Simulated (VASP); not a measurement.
# Si2Ni (fluorite type) (Fm-3m) in VASP: a series of runs

The runs below take Si2Ni (fluorite type) through single point, with PBE.

Program: VASP 6.6.1. These are calculated values, not measurements. Logs are shortened: lines on timing, memory, paths and dates and some standing lists are left out, and cuts for length are marked.

## 1. The cell of the first run

Symmetry: Fm-3m, No. 225, cubic system. Conventional cell: a = 4.880 Å, b = 4.880 Å, c = 4.880 Å, α = 90.00°, β = 90.00°, γ = 90.00°. Ni (site symmetry m-3m) has 8 Si at 2.11 Å within 2.8 Å. Si (site symmetry -43m) has 4 Ni at 2.11 Å and 6 Si at 2.44 Å within 2.8 Å.

## 2. Single point, PBE (9.68 Å³/atom)

INCAR

```
SYSTEM = Si2Ni
  PREC = Accurate
  ENCUT = 600
  EDIFF = 1E-6
  ISMEAR = -1
  SIGMA = 0.05
  LREAL = .FALSE.
  LASPH = .TRUE.
  NELM = 120
  ALGO = Normal
  ISIF = 2
  LWAVE = .FALSE.
  LCHARG = .FALSE.
  GGA = PE
  NBANDS = 16
  GGA_COMPAT = .FALSE.
```

KPOINTS

```
regular mesh
0
G
  10 10 10
  0 0 0
```

POSCAR

```
Si2Ni
1.0
    0.0000000000      2.4397699395      2.4397699395
    2.4397699395      0.0000000000      2.4397699395
    2.4397699395      2.4397699395      0.0000000000
Ni Si
1 2
Direct
    0.0000000000      0.0000000000      0.0000000000
    0.2500000000      0.2500000000      0.2500000000
    0.7500000000      0.7500000000      0.7500000000
```

Potentials or basis: VASP PAW PBE potentials, release 64 (Ni, Si).

Run with:

```
> cat potpaw_PBE.64/Ni/POTCAR potpaw_PBE.64/Si/POTCAR > POTCAR
> mpirun -np 1 vasp_std > vasp.out
```

OUTCAR:

```text
SYSTEM = Si2Ni
   PREC = Accurate
   ENCUT = 600
   EDIFF = 1E-6
   ISMEAR = -1
   LREAL = .FALSE.
   LASPH = .TRUE.
   NELM = 120
   ISIF = 2
   GGA = PE

 ion  position               nearest neighbor table
   1  0.000  0.000  0.000-   3 2.11   3 2.11   3 2.11   2 2.11   3 2.11   2 2.11   2 2.11   2 2.11

   2  0.250  0.250  0.250-   1 2.11   1 2.11   1 2.11   1 2.11   3 2.44   3 2.44   3 2.44   3 2.44
                             3 2.44   3 2.44
   3  0.750  0.750  0.750-   1 2.11   1 2.11   1 2.11   1 2.11   2 2.44   2 2.44   2 2.44   2 2.44
                             2 2.44   2 2.44

  LATTYP: Found a face centered cubic cell.
 ALAT       =     4.8795398790

  Lattice vectors:

 A1 = (   0.0000000000,   2.4397699395,   2.4397699395)
 A2 = (   2.4397699395,   0.0000000000,   2.4397699395)
 A3 = (   2.4397699395,   2.4397699395,   0.0000000000)

Analysis of symmetry for initial positions (statically):
=====================================================================
 Subroutine PRICEL returns:
 Original cell was already a primitive cell.

 Routine SETGRP: Setting up the symmetry group for a
 face centered cubic supercell.

 Subroutine GETGRP returns: Found 48 space group operations
 (whereof 48 operations were pure point group operations)
 out of a pool of 48 trial point group operations.

The static configuration has the point symmetry O_h .

Analysis of symmetry for dynamics (positions and initial velocities):
=====================================================================
 Subroutine PRICEL returns:
 Original cell was already a primitive cell.

 Routine SETGRP: Setting up the symmetry group for a
 face centered cubic supercell.

 Subroutine GETGRP returns: Found 48 space group operations
 (whereof 48 operations were pure point group operations)
 out of a pool of 48 trial point group operations.

The dynamic configuration has the point symmetry O_h .

 Subroutine INISYM returns: Found 48 space group operations
 (whereof 48 operations are pure point group operations),
 and found     1 'primitive' translations

----------------------------------------------------------------------------------------

                                     Primitive cell

  volume of cell :      29.0454

  direct lattice vectors                    reciprocal lattice vectors
     0.000000000  2.439769940  2.439769940    -0.204937356  0.204937356  0.204937356
     2.439769940  0.000000000  2.439769940     0.204937356 -0.204937356  0.204937356
     2.439769940  2.439769940  0.000000000     0.204937356  0.204937356 -0.204937356

  length of vectors
     3.450355738  3.450355738  3.450355738     0.354961912  0.354961912  0.354961912

  position of ions in fractional coordinates (direct lattice)
     0.000000000  0.000000000  0.000000000
     0.250000000  0.250000000  0.250000000
     0.750000000  0.750000000  0.750000000

  ion indices of the primitive-cell ions
   primitive index   ion index
                 1           1
                 2           2
                 3           3

----------------------------------------------------------------------------------------

 KPOINTS: regular mesh

Automatic generation of k-mesh.
 Grid dimensions read from file:
 generate k-points for:   10   10   10

 Generating k-lattice:

  Cartesian coordinates                     Fractional coordinates (reciprocal lattice)
    -0.020493736  0.020493736  0.020493736     0.100000000  0.000000000  0.000000000
     0.020493736 -0.020493736  0.020493736     0.000000000  0.100000000  0.000000000
     0.020493736  0.020493736 -0.020493736     0.000000000  0.000000000  0.100000000

  Length of vectors
     0.035496191  0.035496191  0.035496191

  Shift w.r.t. Gamma in fractional coordinates (k-lattice)
     0.000000000  0.000000000  0.000000000

 Subroutine IBZKPT returns following result:
 ===========================================

 Found     47 irreducible k-points:

 Following reciprocal coordinates:
            Coordinates               Weight
  0.000000  0.000000  0.000000      1.000000
  0.100000  0.000000  0.000000      8.000000
  0.200000  0.000000  0.000000      8.000000
  0.300000  0.000000  0.000000      8.000000
  0.400000  0.000000  0.000000      8.000000
  0.500000  0.000000  0.000000      4.000000
[... 16 lines left out ...]
  0.300000  0.300000  0.000000      6.000000
  0.400000  0.300000  0.000000     24.000000
 [... further k-points ...]
   k-points           NKPTS =     47   k-points in BZ     NKDIM =     47   number of bands    NBANDS=     16
   number of dos      NEDOS =    301   number of ions     NIONS =      3
   total plane-waves  NPLWV =  21952
   dimension x,y,z NGX =    28 NGY =   28 NGZ =   28
   dimension x,y,z NGXF=    56 NGYF=   56 NGZF=   56
   ions per type =               1   2
   NGX,Y,Z   is equivalent  to a cutoff of  13.49, 13.49, 13.49 a.u.
   NGXF,Y,Z  is equivalent  to a cutoff of  26.98, 26.98, 26.98 a.u.
 SYSTEM =  Si2Ni
   PREC   = accura    normal or accurate (medium, high low for compatibility)
   ISTART =      0    job   : 0-new  1-cont  2-samecut
   ICHARG =      2    charge: 1-file 2-atom 10-const
   ISPIN  =      1    spin polarized calculation?
   LNONCOLLINEAR =      F non collinear calculations
   LSORBIT =      F    spin-orbit coupling
   LASPH  =      T    aspherical Exc in radial PAW
   ENCUT  =  600.0 eV  44.10 Ry    6.64 a.u.   6.89  6.89  6.89*2*pi/ulx,y,z
   NELM   =    120;   NELMIN=  2; NELMDL= -5     # of ELM steps
   EDIFF  = 0.1E-05   stopping-criterion for ELM
   LREAL  =      F    real-space projection
   EDIFFG = 0.1E-04   stopping-criterion for IOM
   NSW    =      0    number of steps for IOM
   IBRION =     -1    ionic relax: 0-MD 1-quasi-New 2-CG
   NFREE  =      0    steps in history (QN), initial steepest desc. (CG)
   ISIF   =      2    stress and relaxation
   ISYM   =      2    0-nonsym 1-usesym 2-fastsym
   POTIM  = 0.5000    time-step for ionic-motion
   TEBEG  =    0.0;   TEEND  =   0.0 temperature during run
   PSTRESS=    0.0 pullay stress
   NELECT =      18.0000    total number of electrons
   NUPDOWN=      -1.0000    fix difference up-down
   EMIN   =  10.00;   EMAX   =-10.00  energy-range for DOS
   EFERMI =   0.00;   METHOD = LEGACY
   ISMEAR =    -1;   SIGMA  =   0.05  broadening in eV -4-tet -1-fermi 0-gaus
   EFERMI_NEDOS =   21; number of points for ismear=-14 and -15
   IALGO  =     38    algorithm
   IMIX   =      4    mixing-type and parameters
     AMIX     =   0.40;   BMIX     =  1.00
     AMIX_MAG =   1.60;   BMIX_MAG =  1.00
  volume/ion in A,a.u.               =       9.68        65.34
  Fermi-wavevector in a.u.,A,eV,Ry     =   1.395747  2.637580 26.505652  1.948110
  Thomas-Fermi vector in A             =   2.519169
   LORBIT       =      0    0 simple, 1 ext, 2 COOP (PROOUT), +10 PAW based schemes
   GGA     = PE    functional components
   LHFCALC =     F    Hartree Fock is set to
   AEXX    =    0.0000 exact exchange contribution
   IVDW    =     0    specifies the selected vdW correction
   LEPSILON=     F    determine dielectric tensor
   LRPA    =     F    only Hartree local field effects (RPA)
 non-spin polarized calculation
  energy-cutoff  :      600.00
  volume of cell :       29.05
 maximum number of plane-waves:       982
   NGX = 13   NGY = 13   NGZ = 13

 number of electron      18.0000003 magnetization

 Free energy of the ion-electron system (eV)
  ---------------------------------------------------
  ext. energy  EPLUGINS =         0.00000000
  ---------------------------------------------------
  free energy    TOTEN  =       -14.73128754 eV

  energy without entropy =      -14.72367907  energy(sigma->0) =      -14.72748331

 E-fermi :  15.9883     XC(G=0): -13.0675

 val. band max:       15.9390740860   @ k =   0.5000   0.4000   0.0000
 cond. band min:      15.9988711702   @ k =   0.3000   0.3000   0.0000
 fundamental gap:      0.0597970842
 Fermi energy:        15.9883095608

 k-point     1 :       0.0000    0.0000    0.0000
  band No.  band energies     occupation
      1      -1.4439      2.00000
      2       8.0871      2.00000
      3       8.0871      2.00000
      4       8.0871      2.00000
      5      10.0533      2.00000
      6      10.0533      2.00000
[... 8 lines left out ...]
     15      21.2935      0.00000
     16      21.2935      0.00000

 k-point     2 :       0.1000    0.0000    0.0000
  band No.  band energies     occupation
      1      -1.2575      2.00000
      2       7.8742      2.00000
      3       8.1466      2.00000
      4       8.1466      2.00000
      5      10.0165      2.00000
      6      10.0165      2.00000
[... 8 lines left out ...]
     15      20.1913      0.00000
     16      21.0423      0.00000

 k-point     3 :       0.2000    0.0000    0.0000
  band No.  band energies     occupation
      1      -0.7041      2.00000
      2       7.2190      2.00000
      3       8.2929      2.00000
      4       8.2929      2.00000
      5       9.9627      2.00000
      6       9.9627      2.00000
[... 8 lines left out ...]
     15      20.4521      0.00000
     16      22.4748      0.00000

 k-point     4 :       0.3000    0.0000    0.0000
  band No.  band energies     occupation
      1       0.1975      2.00000
      2       6.0828      2.00000
      3       8.4320      2.00000
      4       8.4320      2.00000
      5      10.0244      2.00000
      6      10.0244      2.00000
[... 8 lines left out ...]
     15      22.1954      0.00000
     16      24.4387      0.00000
[... 324 lines left out ...]
 k-point    22 :      -0.2000    0.2000    0.0000
  band No.  band energies     occupation
      1       0.4983      2.00000
      2       6.4257      2.00000
      3       7.7534      2.00000
      4       8.8159      2.00000
      5       9.4817      2.00000
      6      10.3395      2.00000
[... 8 lines left out ...]
     15      23.4324      0.00000
     16      25.3182      0.00000

 k-point    23 :       0.3000    0.3000    0.0000
  band No.  band energies     occupation
      1       0.7469      2.00000
      2       6.9243      2.00000
      3       8.2697      2.00000
      4       8.5700      2.00000
      5       8.5700      2.00000
      6      10.4969      2.00000
[... 8 lines left out ...]
     15      24.5175      0.00000
     16      25.9216      0.00000

 k-point    24 :       0.4000    0.3000    0.0000
  band No.  band energies     occupation
      1       1.6200      2.00000
      2       6.4679      2.00000
      3       7.5113      2.00000
      4       8.7722      2.00000
      5       8.8076      2.00000
      6      10.5703      2.00000
[... 8 lines left out ...]
     15      25.5810      0.00000
     16      27.6154      0.00000

 [... further k-points ...]

------------------------ aborting loop because EDIFF is reached ----------------------------------------

  FORCE on cell =-STRESS in cart. coord.  units (eV):
  Direction    XX          YY          ZZ          XY          YZ          ZX
  --------------------------------------------------------------------------------------
  -------------------------------------------------------------------------------------
  Total       18.3632587     18.3632587     18.3632587     -0.0000000      0.0000000      0.0000000
  in kB     1012.9399739   1012.9399739   1012.9399739     -0.0000000      0.0000000      0.0000000
  external PRESSURE =    1012.9399739 kB  Pullay stress =       0.0000000 kB

 VOLUME and BASIS-vectors are now :
 -----------------------------------------------------------------------------
  energy-cutoff  :      600.00
  volume of cell :       29.05
      direct lattice vectors                 reciprocal lattice vectors
     0.000000000  2.439769940  2.439769940    -0.204937356  0.204937356  0.204937356
     2.439769940  0.000000000  2.439769940     0.204937356 -0.204937356  0.204937356
     2.439769940  2.439769940  0.000000000     0.204937356  0.204937356 -0.204937356

 POSITION                                       TOTAL-FORCE (eV/Angst)
 -----------------------------------------------------------------------------------
      0.00000      0.00000      0.00000         0.000000     -0.000000     -0.000000
      1.21988      1.21988      1.21988        -0.000000      0.000000      0.000000
      3.65965      3.65965      3.65965         0.000000      0.000000     -0.000000
 -----------------------------------------------------------------------------------
    total drift:                               -0.000000     -0.000000      0.000000

  FREE ENERGIE OF THE ION-ELECTRON SYSTEM (eV)
  ---------------------------------------------------
  free  energy   TOTEN  =       -14.7312875442 eV

  energy  without entropy=      -14.7236790724  energy(sigma->0) =      -14.72748331
```

Wall time 32 s (1 thread of Intel Xeon 8481C, shared host); peak memory 0.17 GiB.

Results:

```yaml
Free_energy: -14.7313 eV
Pressure: 101.3 GPa
Band_gap_on_the_k_mesh: zero (bands 9 and 10 overlap by 1.41 eV)
```

Caveat: the cell stands under pressure. Spin polarisation is off, so any magnetic state and its effect on volume and gap are missing.

## 3. Single point, PBE (8.34 Å³/atom)

This run uses another cell than the first one, of 8.34 Å³/atom.

INCAR

```
ALGO = Normal
EDIFF = 1E-6
ENCUT = 600
GGA = PE
GGA_COMPAT = F
ISIF = 2
ISMEAR = -1
LASPH = T
LCHARG = F
LREAL = F
LWAVE = F
NBANDS = 16
NELM = 120
PREC = Accurate
SIGMA = 0.05
```

KPOINTS

```
k-points
0
Gamma
  10 10 10
```

POSCAR

```
Si2Ni
1.0
    0.0000000000      2.3211432314      2.3211432314
    2.3211432314      0.0000000000      2.3211432314
    2.3211432314      2.3211432314      0.0000000000
Ni Si
1 2
Direct
    0.0000000000      0.0000000000      0.0000000000
    0.2500000000      0.2500000000      0.2500000000
    0.7500000000      0.7500000000      0.7500000000
```

Potentials or basis: VASP PAW PBE potentials, release 64 (Ni, Si).

Run with:

```
> cat potpaw_PBE.64/Ni/POTCAR potpaw_PBE.64/Si/POTCAR > POTCAR
> mpirun -np 1 vasp_std > vasp.out
```

Run time: 23 s. Hardware: 1 thread of Intel Xeon 8481C, shared host; peak memory 0.17 GiB.

The run converged. Its results:

```yaml
Free_energy: -11.0122 eV
Pressure: 204.7 GPa
Band_gap_on_the_k_mesh: zero (bands 9 and 10 overlap by 1.03 eV)
```

Levels at points of the mesh, in eV from the Fermi level:
| k point | band 7 | band 8 | band 9 | band 10 | band 11 | band 12 |
| --- | --- | --- | --- | --- | --- | --- |
| (0.00, 0.00, 0.00) | 0.67 | 0.67 | 0.67 | 2.16 | 2.16 | 2.16 |
| (0.50, 0.00, 0.00) | -6.85 | -3.08 | -3.08 | 1.60 | 1.60 | 1.86 |
| (0.50, 0.50, 0.00) | -7.12 | -6.68 | -6.41 | -0.18 | 0.18 | 6.75 |

Caveat: the cell stands under pressure. Spin polarisation is off, so any magnetic state and its effect on volume and gap are missing.

The gap in the log of VASP goes by the Fermi energy; the results here count the filled bands.